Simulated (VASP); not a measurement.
Write the native input for VASP 6.6.1 that does the following.

```
Task                   : single point
Functional             : PBEsol
Dispersion             : D4
Potentials or basis    : VASP PAW PBE potentials, release 64 (S, Mo_sv, Se)
Cutoff                 : 400 eV
k mesh                 : 12 × 12 × 1
Occupations            : gaussian, width 0.04 eV
Spin                   : no spin polarisation
Dipole correction      : yes
Further INCAR settings : ALGO = Normal; EDIFF = 1e-06; NBANDS = 35; NELMDL = -8
```

The structure of Mo2SeS3 (an interface model) lies in POSCAR:

```
Mo2SeS3
1.0
    3.1251710999      0.0000000000      0.0000000000
   -1.5625855500      2.7064775637      0.0000000000
    0.0000000000      0.0000000000     24.5200000000
S Mo Se
3 2 1
Direct
    0.6666666667      0.3333333333      0.3124344864
    0.6666666667      0.3333333333      0.4397625735
    0.3333333333      0.6666666667      0.5557675246
    0.3333333333      0.6666666667      0.3760811047
    0.6666666667      0.3333333333      0.6189527310
    0.3333333333      0.6666666667      0.6892528033
```

These files were run (other wordings do the same):

INCAR

```
  ALGO = Normal
  DIPOL = 0.5 0.5 0.499
  EDIFF = 1E-6
  ENCUT = 400
  GGA = PS
  GGA_COMPAT = False
  IDIPOL = 3
  ISIF = 2
  ISMEAR = 0
  IVDW = 13
  LASPH = True
  LCHARG = False
  LDIPOL = True
  LREAL = False
  LWAVE = False
  NBANDS = 35
  NELM = 120
  NELMDL = -8
  PREC = Accurate
  SIGMA = 0.04
```

KPOINTS

```
k-points
0
Gamma
  12 12 1
```

Potentials or basis: VASP PAW PBE potentials, release 64 (S, Mo_sv, Se).

Command:

```sh
$ cat potpaw_PBE.64/S/POTCAR potpaw_PBE.64/Mo_sv/POTCAR potpaw_PBE.64/Se/POTCAR > POTCAR
$ mpirun -np 1 vasp_std > vasp.out
```

Results of the run:

* Largest force: 0.051 eV/Å
* Band gap on the k mesh: 0.97 eV (least direct gap 1.83 eV)
* Dispersion energy per atom: -0.222 eV

Caveat: the PAW data sets were made with another functional, which shifts forces and pressure a little.

It took 3 min on 1 thread of Intel Xeon 8481C, with other jobs on the host, peak memory 0.29 GiB.
